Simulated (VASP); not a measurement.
# GaP (R3m) in VASP: single point with r2SCAN

Aim: the single point of GaP with r2SCAN.

All numbers are computed with VASP 6.6.1; they aren't measurements. Logs are shortened: lines on timing, memory, paths and dates and some standing lists are left out, and cuts for length are marked.

## 1. The cell of the first run

The typed cell holds 6 atoms: a = 3.846 Å, b = 3.846 Å, c = 9.415 Å, α = 90.00°, β = 90.00°, γ = 120.00°.

## 2. Single point, r2SCAN

File POSCAR:

```
GaP
1.0
    2.7192440000     -2.7192440000      0.0000000000
    0.0000000000      2.7192440000     -2.7192440000
    5.4356820000      5.4356820000      5.4356820000
Ga P
3 3
Direct
    0.0000000000      0.0000000000      0.9999670000
    0.3333330000      0.6666670000      0.3333000000
    0.6666670000      0.3333330000      0.6666330000
    0.0000000000      0.0000000000      0.2500330000
    0.3333330000      0.6666670000      0.5833670000
    0.6666670000      0.3333330000      0.9167000000
```

File INCAR.step1:

```
PREC = Accurate ; ENCUT = 440
ISMEAR = -1 ; SIGMA = 0.05
LREAL = F ; LASPH = T
NELM = 120 ; NBANDS = 36
GGA = PE ; ALGO = Normal
EDIFF = 1E-5 ; LWAVE = T
LCHARG = F ; GGA_COMPAT = F
```

File INCAR.step2:

```
PREC = Accurate ; ENCUT = 440
EDIFF = 1E-6 ; ISMEAR = -1
SIGMA = 0.05 ; LREAL = F
LASPH = T ; NELM = 120
ALGO = Normal ; ISIF = 2
LWAVE = F ; LCHARG = F
METAGGA = R2SCAN ; LMIXTAU = T
NBANDS = 36 ; ISTART = 1
GGA_COMPAT = F
```

File KPOINTS:

```
regular mesh
0
Gamma
  4 4 2
```

Potentials or basis: VASP PAW PBE potentials, release 64 (Ga_d, P).

The run is started by

```bash
> cat potpaw_PBE.64/Ga_d/POTCAR potpaw_PBE.64/P/POTCAR > POTCAR
> cp INCAR.step1 INCAR
> mpirun -np 1 vasp_std > vasp.out
> cp INCAR.step2 INCAR
> mpirun -np 1 vasp_std > vasp.out
```

OUTCAR:

```text
PREC = Accurate
   ENCUT = 440
   EDIFF = 1E-6
   ISMEAR = -1
   LREAL = F
   LASPH = T
   NELM = 120
   ISIF = 2
   METAGGA = R2SCAN
   ISTART = 1

 ion  position               nearest neighbor table
   1  0.000  0.000  1.000-   4 2.35   6 2.35   6 2.35   6 2.35
   2  0.333  0.667  0.333-   5 2.35   4 2.35   4 2.35   4 2.35
   3  0.667  0.333  0.667-   6 2.35   5 2.35   5 2.35   5 2.35
   4  0.000  0.000  0.250-   1 2.35   2 2.35   2 2.35   2 2.35
   5  0.333  0.667  0.583-   2 2.35   3 2.35   3 2.35   3 2.35
   6  0.667  0.333  0.917-   3 2.35   1 2.35   1 2.35   1 2.35

  LATTYP: Found a hexagonal cell.
 ALAT       =     3.8455917442
 C/A-ratio  =     2.4482259231

  Lattice vectors:

 A1 = (   2.7192440000,  -2.7192440000,   0.0000000000)
 A2 = (   0.0000000000,   2.7192440000,  -2.7192440000)
 A3 = (   5.4356820000,   5.4356820000,   5.4356820000)

Analysis of symmetry for initial positions (statically):
=====================================================================
 Subroutine PRICEL returns following result:

  LATTYP: Found a trigonal (rhomboedric) cell.
 ALAT       =     3.8442652526
 COS(alpha) =     0.4996551336

  Lattice vectors:

 A1 = (   2.7183059484,  -0.0009353324,   2.7183059484)
 A2 = (   2.7183059484,   2.7183086676,  -0.0009380516)
 A3 = (  -0.0009298967,   2.7183086648,   2.7183141033)

   3 primitive cells build up your supercell.

 Routine SETGRP: Setting up the symmetry group for a
 hexagonal supercell.

 Subroutine GETGRP returns: Found  6 space group operations
 (whereof  6 operations were pure point group operations)
 out of a pool of 24 trial point group operations.

The static configuration has the point symmetry C_3v.

Analysis of symmetry for dynamics (positions and initial velocities):
=====================================================================
 Subroutine PRICEL returns following result:

  LATTYP: Found a trigonal (rhomboedric) cell.
 ALAT       =     3.8442652526
 COS(alpha) =     0.4996551336

  Lattice vectors:

 A1 = (   2.7183059484,  -0.0009353324,   2.7183059484)
 A2 = (   2.7183059484,   2.7183086676,  -0.0009380516)
 A3 = (  -0.0009298967,   2.7183086648,   2.7183141033)

   3 primitive cells build up your supercell.

 Routine SETGRP: Setting up the symmetry group for a
 hexagonal supercell.

 Subroutine GETGRP returns: Found  6 space group operations
 (whereof  6 operations were pure point group operations)
 out of a pool of 24 trial point group operations.

The dynamic configuration has the point symmetry C_3v.

 Subroutine INISYM returns: Found  6 space group operations
 (whereof  6 operations are pure point group operations),
 and found     3 'primitive' translations

----------------------------------------------------------------------------------------

                                     Primitive cell

  volume of cell :      40.1930

  direct lattice vectors                    reciprocal lattice vectors
     2.718305948 -0.000935332  2.718305948     0.183907011 -0.183843364  0.183905908
     2.718305948  2.718308668 -0.000938052     0.183906276  0.183906276 -0.183842996
    -0.000929897  2.718308665  2.718314103    -0.183842996  0.183906276  0.183906276

  length of vectors
     3.844265253  3.844267176  3.844272939     0.318498907  0.318498483  0.318498483

  position of ions in fractional coordinates (direct lattice)
     0.999967000  0.999967000  0.999967000
     0.250033000  0.250033000  0.250033000

  ion indices of the primitive-cell ions
   primitive index   ion index
                 1           1
                 2           4

----------------------------------------------------------------------------------------

 KPOINTS: regular mesh

Automatic generation of k-mesh.
 Grid dimensions read from file:
 generate k-points for:    4    4    2

 Generating k-lattice:

  Cartesian coordinates                     Fractional coordinates (reciprocal lattice)
     0.061291545 -0.030645773 -0.030645773     0.250000000  0.000000000  0.000000000
     0.030645773  0.030645773 -0.061291545     0.000000000  0.250000000  0.000000000
     0.030661593  0.030661593  0.030661593     0.000000000  0.000000000  0.500000000

  Length of vectors
     0.075066506  0.075066506  0.053107436

  Shift w.r.t. Gamma in fractional coordinates (k-lattice)
     0.000000000  0.000000000  0.000000000

 Subroutine IBZKPT returns following result:
 ===========================================

 Found      8 irreducible k-points:

 Following reciprocal coordinates:
            Coordinates               Weight
  0.000000  0.000000  0.000000      1.000000
  0.250000  0.000000  0.000000      6.000000
  0.500000  0.000000  0.000000      3.000000
  0.250000  0.250000  0.000000      6.000000
  0.000000  0.000000  0.500000      1.000000
  0.250000  0.000000  0.500000      6.000000
  0.500000  0.000000  0.500000      3.000000
  0.250000  0.250000  0.500000      6.000000
   k-points           NKPTS =      8   k-points in BZ     NKDIM =      8   number of bands    NBANDS=     36
   number of dos      NEDOS =    301   number of ions     NIONS =      6
   total plane-waves  NPLWV =  50176
   dimension x,y,z NGX =    28 NGY =   28 NGZ =   64
   dimension x,y,z NGXF=    56 NGYF=   56 NGZF=  128
   ions per type =               3   3
   NGX,Y,Z   is equivalent  to a cutoff of  12.10, 12.10, 11.30 a.u.
   NGXF,Y,Z  is equivalent  to a cutoff of  24.21, 24.21, 22.60 a.u.
 SYSTEM =  unknown system
   PREC   = accura    normal or accurate (medium, high low for compatibility)
   ISTART =      1    job   : 0-new  1-cont  2-samecut
   ICHARG =      0    charge: 1-file 2-atom 10-const
   ISPIN  =      1    spin polarized calculation?
   LNONCOLLINEAR =      F non collinear calculations
   LSORBIT =      F    spin-orbit coupling
   LASPH  =      T    aspherical Exc in radial PAW
   ENCUT  =  440.0 eV  32.34 Ry    5.69 a.u.   6.58  6.58 16.10*2*pi/ulx,y,z
   NELM   =    120;   NELMIN=  2; NELMDL=  0     # of ELM steps
   EDIFF  = 0.1E-05   stopping-criterion for ELM
   LREAL  =      F    real-space projection
   EDIFFG = 0.1E-04   stopping-criterion for IOM
   NSW    =      0    number of steps for IOM
   IBRION =     -1    ionic relax: 0-MD 1-quasi-New 2-CG
   NFREE  =      0    steps in history (QN), initial steepest desc. (CG)
   ISIF   =      2    stress and relaxation
   ISYM   =      2    0-nonsym 1-usesym 2-fastsym
   POTIM  = 0.5000    time-step for ionic-motion
   TEBEG  =    0.0;   TEEND  =   0.0 temperature during run
   PSTRESS=    0.0 pullay stress
   NELECT =      54.0000    total number of electrons
   NUPDOWN=      -1.0000    fix difference up-down
   EMIN   =  10.00;   EMAX   =-10.00  energy-range for DOS
   EFERMI =   0.00;   METHOD = LEGACY
   ISMEAR =    -1;   SIGMA  =   0.05  broadening in eV -4-tet -1-fermi 0-gaus
   EFERMI_NEDOS =   21; number of points for ismear=-14 and -15
   IALGO  =     38    algorithm
   IMIX   =      4    mixing-type and parameters
     AMIX     =   0.40;   BMIX     =  1.00
     AMIX_MAG =   1.60;   BMIX_MAG =  1.00
  volume/ion in A,a.u.               =      20.10       135.62
  Fermi-wavevector in a.u.,A,eV,Ry     =   1.252513  2.366906 21.344663  1.568789
  Thomas-Fermi vector in A             =   2.386410
   LORBIT       =      0    0 simple, 1 ext, 2 COOP (PROOUT), +10 PAW based schemes
   METAGGA = R2SCAN    functional components
   LHFCALC =     F    Hartree Fock is set to
   AEXX    =    0.0000 exact exchange contribution
   IVDW    =     0    specifies the selected vdW correction
   LEPSILON=     F    determine dielectric tensor
   LRPA    =     F    only Hartree local field effects (RPA)
 non-spin polarized calculation
  energy-cutoff  :      440.00
  volume of cell :      120.58
 maximum number of plane-waves:      2553
 NGX is ok and might be reduce to    28
   NGX = 13   NGY = 13   NGZ = 33

 number of electron      54.0000013 magnetization

 Free energy of the ion-electron system (eV)
  ---------------------------------------------------
  ext. energy  EPLUGINS =         0.00000000
  ---------------------------------------------------
  free energy    TOTEN  =       -64.18963765 eV

  energy without entropy =      -64.18963765  energy(sigma->0) =      -64.18963765

 E-fermi :   5.4957     XC(G=0): -10.5761

 val. band max:        4.5604424326   @ k =   0.0000   0.0000   0.0000
 cond. band min:       6.4392793234   @ k =   0.5000   0.0000   0.0000
 fundamental gap:      1.8788368907
 Fermi energy:         5.4957485146

 k-point     1 :       0.0000    0.0000    0.0000
  band No.  band energies     occupation
      1     -10.5440      2.00000
      2     -10.5435      2.00000
      3     -10.4696      2.00000
      4     -10.4663      2.00000
      5     -10.4663      2.00000
      6     -10.4430      2.00000
[... 28 lines left out ...]
     35       9.7039      0.00000
     36       9.7042      0.00000

 k-point     2 :       0.2500    0.0000    0.0000
  band No.  band energies     occupation
      1     -10.5708      2.00000
      2     -10.5571      2.00000
      3     -10.5165      2.00000
      4     -10.4534      2.00000
      5     -10.4480      2.00000
      6     -10.4341      2.00000
[... 28 lines left out ...]
     35      10.8097      0.00000
     36      10.8650      0.00000

 k-point     3 :       0.5000    0.0000    0.0000
  band No.  band energies     occupation
      1     -10.6002      2.00000
      2     -10.5653      2.00000
      3     -10.5652      2.00000
      4     -10.4351      2.00000
      5     -10.4347      2.00000
      6     -10.4270      2.00000
[... 28 lines left out ...]
     35      10.8213      0.00000
     36      12.3850      0.00000

 k-point     4 :       0.2500    0.2500    0.0000
  band No.  band energies     occupation
      1     -10.5790      2.00000
      2     -10.5788      2.00000
      3     -10.5558      2.00000
      4     -10.4345      2.00000
      5     -10.4313      2.00000
      6     -10.4216      2.00000
[... 28 lines left out ...]
     35      11.3469      0.00000
     36      11.4179      0.00000

 k-point     5 :       0.0000    0.0000    0.5000
  band No.  band energies     occupation
      1     -10.5642      2.00000
      2     -10.4975      2.00000
      3     -10.4969      2.00000
      4     -10.4575      2.00000
      5     -10.4575      2.00000
      6     -10.4574      2.00000
[... 28 lines left out ...]
     35       9.5965      0.00000
     36       9.5965      0.00000

 k-point     6 :       0.2500    0.0000    0.5000
  band No.  band energies     occupation
      1     -10.5739      2.00000
      2     -10.5450      2.00000
      3     -10.5305      2.00000
      4     -10.4471      2.00000
      5     -10.4459      2.00000
      6     -10.4335      2.00000
[... 28 lines left out ...]
     35      11.6124      0.00000
     36      11.7752      0.00000

 k-point     7 :       0.5000    0.0000    0.5000
  band No.  band energies     occupation
      1     -10.5863      2.00000
      2     -10.5860      2.00000
      3     -10.5611      2.00000
      4     -10.4408      2.00000
      5     -10.4393      2.00000
      6     -10.4124      2.00000
[... 28 lines left out ...]
     35      13.1778      0.00000
     36      13.1780      0.00000

 k-point     8 :       0.2500    0.2500    0.5000
  band No.  band energies     occupation
      1     -10.5808      2.00000
      2     -10.5667      2.00000
      3     -10.5666      2.00000
      4     -10.4303      2.00000
      5     -10.4302      2.00000
      6     -10.4237      2.00000
[... 28 lines left out ...]
     35      10.7455      0.00000
     36      11.1112      0.00000

------------------------ aborting loop because EDIFF is reached ----------------------------------------

  FORCE on cell =-STRESS in cart. coord.  units (eV):
  Direction    XX          YY          ZZ          XY          YZ          ZX
  --------------------------------------------------------------------------------------
  -------------------------------------------------------------------------------------
  Total        0.5689876      0.5689876      0.5689876     -0.2648767     -0.2648767     -0.2648767
  in kB        7.5603467      7.5603467      7.5603467     -3.5195138     -3.5195138     -3.5195138
  external PRESSURE =       7.5603467 kB  Pullay stress =       0.0000000 kB

 VOLUME and BASIS-vectors are now :
 -----------------------------------------------------------------------------
  energy-cutoff  :      440.00
  volume of cell :      120.58
      direct lattice vectors                 reciprocal lattice vectors
     2.719244000 -2.719244000  0.000000000     0.245166181 -0.122583090 -0.122583090
     0.000000000  2.719244000 -2.719244000     0.122583090  0.122583090 -0.245166181
     5.435682000  5.435682000  5.435682000     0.061323185  0.061323185  0.061323185

 POSITION                                       TOTAL-FORCE (eV/Angst)
 -----------------------------------------------------------------------------------
      5.43550      5.43550      5.43550         0.006940      0.006940      0.006940
      2.71813      2.71813     -0.00112         0.006940      0.006940      0.006940
      5.43644      2.71719      2.71719         0.006940      0.006940      0.006940
      1.35910      1.35910      1.35910        -0.006940     -0.006940     -0.006940
      4.07741      4.07741      1.35817        -0.006940     -0.006940     -0.006940
      6.79572      4.07647      4.07648        -0.006940     -0.006940     -0.006940
 -----------------------------------------------------------------------------------
    total drift:                               -0.005358     -0.005372     -0.005363

  FREE ENERGIE OF THE ION-ELECTRON SYSTEM (eV)
  ---------------------------------------------------
  free  energy   TOTEN  =       -64.1896376540 eV

  energy  without entropy=      -64.1896376514  energy(sigma->0) =      -64.18963765
```

Run time: 2.2 min. Hardware: 1 thread of Intel Xeon 8481C, shared host; peak memory 0.23 GiB.

What came out:

```
Free energy            : -64.1896 eV
Pressure               : 0.8 GPa
Largest force          : 0.012 eV/Å
Band gap on the k mesh : 1.88 eV
```

Forces in eV/Å, atoms in the order of the input:
```
Ga   0.007  0.007  0.007
Ga   0.007  0.007  0.007
Ga   0.007  0.007  0.007
P   -0.007 -0.007 -0.007
P   -0.007 -0.007 -0.007
P   -0.007 -0.007 -0.007
```

Caveat: the k points lie up to 0.47 Å⁻¹ apart; the PAW data sets were made with another functional, which shifts forces and pressure a little. A k mesh can miss the band edges.
